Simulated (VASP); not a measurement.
# Ni (Fm-3m) in VASP: further runs, part 2 of 2

VASP 6.6.1. Earlier steps stand in the parts before.

**5. Single point, LDA**

This run uses another cell than the first one, of 11.24 Å³/atom, 1.192 times its volume.

Input file INCAR:

```
ALGO = Normal
EDIFF = 1E-6
ENCUT = 520
ISIF = 2
ISMEAR = 0
LASPH = True
LCHARG = False
LREAL = False
LWAVE = False
NBANDS = 11
NELM = 80
PREC = Accurate
SIGMA = 0.15
```

Input file KPOINTS:

```
k-points
0
Gamma
  24 24 24
```

Input file POSCAR:

```
Ni
1.0
    0.0000000000      1.7779195489      1.7779195489
    1.7779195489      0.0000000000      1.7779195489
    1.7779195489      1.7779195489      0.0000000000
Ni
1
Direct
    0.0000000000      0.0000000000      0.0000000000
```

Potentials or basis: VASP PAW LDA potentials, release 64 (Ni).

Command:

```
$ cat potpaw_LDA.64/Ni/POTCAR > POTCAR
$ mpirun -np 1 vasp_std > vasp.out
```

OUTCAR:

```text
EDIFF = 1E-6
   ENCUT = 520
   ISIF = 2
   ISMEAR = 0
   LASPH = True
   LREAL = False
   NELM = 80
   PREC = Accurate

 ion  position               nearest neighbor table
   1  0.000  0.000  0.000-

  LATTYP: Found a face centered cubic cell.
 ALAT       =     3.5558390978

  Lattice vectors:

 A1 = (   0.0000000000,   1.7779195489,   1.7779195489)
 A2 = (   1.7779195489,   0.0000000000,   1.7779195489)
 A3 = (   1.7779195489,   1.7779195489,   0.0000000000)

Analysis of symmetry for initial positions (statically):
=====================================================================
 Subroutine PRICEL returns:
 Original cell was already a primitive cell.

 Routine SETGRP: Setting up the symmetry group for a
 face centered cubic supercell.

 Subroutine GETGRP returns: Found 48 space group operations
 (whereof 48 operations were pure point group operations)
 out of a pool of 48 trial point group operations.

The static configuration has the point symmetry O_h .

Analysis of symmetry for dynamics (positions and initial velocities):
=====================================================================
 Subroutine PRICEL returns:
 Original cell was already a primitive cell.

 Routine SETGRP: Setting up the symmetry group for a
 face centered cubic supercell.

 Subroutine GETGRP returns: Found 48 space group operations
 (whereof 48 operations were pure point group operations)
 out of a pool of 48 trial point group operations.

The dynamic configuration has the point symmetry O_h .

 Subroutine INISYM returns: Found 48 space group operations
 (whereof 48 operations are pure point group operations),
 and found     1 'primitive' translations

----------------------------------------------------------------------------------------

                                     Primitive cell

  volume of cell :      11.2400

  direct lattice vectors                    reciprocal lattice vectors
[... 104 lines left out ...]
     AMIX     =   0.40;   BMIX     =  1.00
     AMIX_MAG =   1.60;   BMIX_MAG =  1.00
  volume/ion in A,a.u.               =      11.24        75.85
  Fermi-wavevector in a.u.,A,eV,Ry     =   1.574536  2.975443 33.731089  2.479165
  Thomas-Fermi vector in A             =   2.675656
   LORBIT       =      0    0 simple, 1 ext, 2 COOP (PROOUT), +10 PAW based schemes
   GGA     = CA    functional components
   LHFCALC =     F    Hartree Fock is set to
   AEXX    =    0.0000 exact exchange contribution
   IVDW    =     0    specifies the selected vdW correction
   LEPSILON=     F    determine dielectric tensor
   LRPA    =     F    only Hartree local field effects (RPA)
 non-spin polarized calculation
 Gauss-broadening in eV      SIGMA  =   0.15
  energy-cutoff  :      520.00
  volume of cell :       11.24
 maximum number of plane-waves:       315
   NGX =  9   NGY =  9   NGZ =  9

 number of electron      10.0000006 magnetization

 Free energy of the ion-electron system (eV)
  ---------------------------------------------------
  ext. energy  EPLUGINS =         0.00000000
  ---------------------------------------------------
  free energy    TOTEN  =        -6.46273417 eV

  energy without entropy =       -6.42161666  energy(sigma->0) =       -6.44217542

 E-fermi :   8.4144     XC(G=0): -13.4191

 val. band max:        8.4135696246   @ k =  -0.3750   0.3750   0.1250
 cond. band min:       8.4144058250   @ k =  -0.4583   0.2917   0.0000
 fundamental gap:      0.0008362003
 Fermi energy:         8.4143962733

 k-point     1 :       0.0000    0.0000    0.0000
  band No.  band energies     occupation
      1      -0.1713      2.00000
      2       6.6275      2.00000
      3       6.6275      2.00000
      4       6.6275      2.00000
      5       7.7044      2.00000
      6       7.7044      2.00000
      7      32.0676      0.00000
      8      35.5973      0.00000
      9      35.5973      0.00000
     10      35.5973      0.00000
     11      38.5226      0.00000
[... 309 lines left out ...]
 k-point    24 :       0.4583    0.0417    0.0000
  band No.  band energies     occupation
      1       4.1321      2.00000
      2       6.5861      2.00000
      3       6.6461      2.00000
      4       7.6184      2.00000
      5       8.3838      1.22731
      6       8.6946      0.00825
      7      15.0017      0.00000
      8      30.3898      0.00000
      9      31.7822      0.00000
     10      32.4422      0.00000
     11      36.2735      0.00000

 [... further k-points ...]
[... 5 lines left out ...]
  --------------------------------------------------------------------------------------
  -------------------------------------------------------------------------------------
  Total       -1.5754826     -1.5754826     -1.5754826     -0.0000000      0.0000000     -0.0000000
  in kB     -224.5731742   -224.5731742   -224.5731742     -0.0000000      0.0000000     -0.0000000
  external PRESSURE =    -224.5731742 kB  Pullay stress =       0.0000000 kB

 VOLUME and BASIS-vectors are now :
 -----------------------------------------------------------------------------
  energy-cutoff  :      520.00
  volume of cell :       11.24
      direct lattice vectors                 reciprocal lattice vectors
     0.000000000  1.777919549  1.777919549    -0.281227573  0.281227573  0.281227573
     1.777919549  0.000000000  1.777919549     0.281227573 -0.281227573  0.281227573
     1.777919549  1.777919549  0.000000000     0.281227573  0.281227573 -0.281227573

 POSITION                                       TOTAL-FORCE (eV/Angst)
 -----------------------------------------------------------------------------------
      0.00000      0.00000      0.00000         0.000000      0.000000      0.000000
 -----------------------------------------------------------------------------------
    total drift:                                0.000000      0.000000      0.000000

  FREE ENERGIE OF THE ION-ELECTRON SYSTEM (eV)
  ---------------------------------------------------
  free  energy   TOTEN  =        -6.4627341749 eV

  energy  without entropy=       -6.4216166559  energy(sigma->0) =       -6.44217542
```

It took 39 s on 1 thread of Intel Xeon Platinum 8259CL at 2.50GHz (Skylake/Cascade Lake), shared host; peak memory 0.16 GiB.

What came out:

* Free energy: -6.4627 eV
* Pressure: -22.5 GPa
* Band gap on the k mesh: zero (band 5 reaches 8.57 eV, above the bottom of band 6 at 7.66 eV)

Caveat: the run has no spin polarisation. Spin polarisation is off, so any magnetic state and its effect on volume and gap are missing.

**6. Single point, LDA**

This run uses another cell than the first one, of 11.84 Å³/atom, 1.255 times its volume.

Input file INCAR:

```
PREC = Accurate ; ENCUT = 520
EDIFF = 1E-7 ; ISMEAR = 0
SIGMA = 0.15 ; LREAL = False
LASPH = True ; NELM = 80
ALGO = Normal ; ISIF = 2
LWAVE = False ; LCHARG = True
LELF = True ; LVHAR = True
NBANDS = 11
```

Input file KPOINTS:

```
regular mesh
0
Gamma
  24 24 24
```

Input file POSCAR:

```
Ni
1.0
    0.0000000000      1.8091101921      1.8091101921
    1.8091101921      0.0000000000      1.8091101921
    1.8091101921      1.8091101921      0.0000000000
Ni
1
Direct
    0.0000000000      0.0000000000      0.0000000000
```

Potentials or basis: VASP PAW LDA potentials, release 64 (Ni).

Command:

```
$ cat potpaw_LDA.64/Ni/POTCAR > POTCAR
$ mpirun -np 1 vasp_std > vasp.out
```

Wall time 39 s (1 thread of Intel Xeon Platinum 8259CL at 2.50GHz (Skylake/Cascade Lake), shared host); peak memory 0.16 GiB.

The run converged. Its results:

- Free energy: -6.3663 eV
- Pressure: -28.5 GPa
- Band gap on the k mesh: zero (band 5 reaches 7.85 eV, above the bottom of band 6 at 7.02 eV)

Levels at points of the mesh, in eV from the Fermi level:
```csv
k point,band 1,band 2,band 3,band 4,band 5,band 6,band 7,band 8,band 9,band 10
"(0.00, 0.00, 0.00)",-8.23,-1.65,-1.65,-1.65,-0.66,-0.66,23.22,26.34,26.34,26.34
"(0.50, 0.00, 0.00)",-3.98,-1.68,-1.68,-0.02,-0.02,0.07,5.49,21.77,23.33,23.33
"(0.50, 0.50, 0.00)",-3.77,-3.27,-0.02,0.13,0.13,2.59,8.84,14.20,14.20,19.06
```

Caveat: the run has no spin polarisation.

**7. The runs side by side**

| cell | gap on the mesh (eV) | pressure (GPa) |
| --- | --- | --- |
| a = 2.372 Å, angles 60.0°, 1 atom | none | 16.9 |
| a = 2.421 Å, angles 60.0°, 1 atom | none | -1.4 |
| a = 2.469 Å, angles 60.0°, 1 atom | none | -13.6 |
| a = 2.514 Å, angles 60.0°, 1 atom | none | -22.5 |
| a = 2.558 Å, angles 60.0°, 1 atom | none | -28.5 |

Alike in all rows: task single point; level LDA; potentials or basis VASP PAW LDA potentials, release 64 (Ni); no spin polarisation; k mesh 24 × 24 × 24; cutoff (eV) 520; smearing gaussian 0.15 eV.

Caveats: the run has no spin polarisation.

Absolute energies hang on the potentials; compare differences alone.
